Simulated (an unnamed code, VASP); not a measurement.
**MoS2 in VASP and in the unnamed code**

```xyz
9
Lattice="3.1600 0.0000 0.0000 -1.5800 2.7366 0.0000 0.0000 0.0000 31.4300" Properties=species:S:1:pos:R:3 pbc="T T T"
S     1.5800    0.9122    8.1017
S     1.5800    0.9122   11.2296
S     0.0000    1.8244   14.1526
S     0.0000    1.8244   17.2772
S     1.5800    0.9122   20.2005
S     1.5800    0.9122   23.3283
Mo    0.0000    1.8244    9.6665
Mo    1.5800    0.9122   15.7149
Mo    0.0000    1.8244   21.7636
```

Alike in both runs: functional PBE; dispersion D3(BJ); k mesh 12 × 12 × 1; no spin polarisation.

The unnamed code relaxed the structure, and its values are those at the end. VASP's run is a single point on that final structure, the one shown.

```csv
,VASP,unnamed code
version,VASP 6.6.1,unnamed code
potentials or method,"VASP PAW PBE potentials, release 64 (S, Mo_sv)","scalar-relativistic, plane waves, PAW"
plane-wave cutoff (eV),520,420
occupations,"gaussian, width 0.01 eV",fixed
valence electrons in the cell,78,78
```

```tsv
	VASP	unnamed code	unnamed code less VASP
gap on the k mesh at the Fermi level (eV)	1.01	1.00	-0.014
least direct gap on the mesh (eV)	1.69	1.69	-0.003
rms of the force components (eV/Å)	0.005	0.001	-0.0047
```

Cost of the runs:

- unnamed code: 76 s of wall time on 4 threads of an Intel Xeon at 2.5 GHz (Skylake/Cascade Lake), started by `dft run input.yaml --threads 4 --pin off --max-ram 11264MiB --backend cpu --events-out ev --progress --plain --runs-dir out`.

Each run was timed once on a shared host, so it is rough. The unnamed code's time covers its whole relaxation, of 5 steps. The unnamed code was a development build. These times show the scale of the cost.
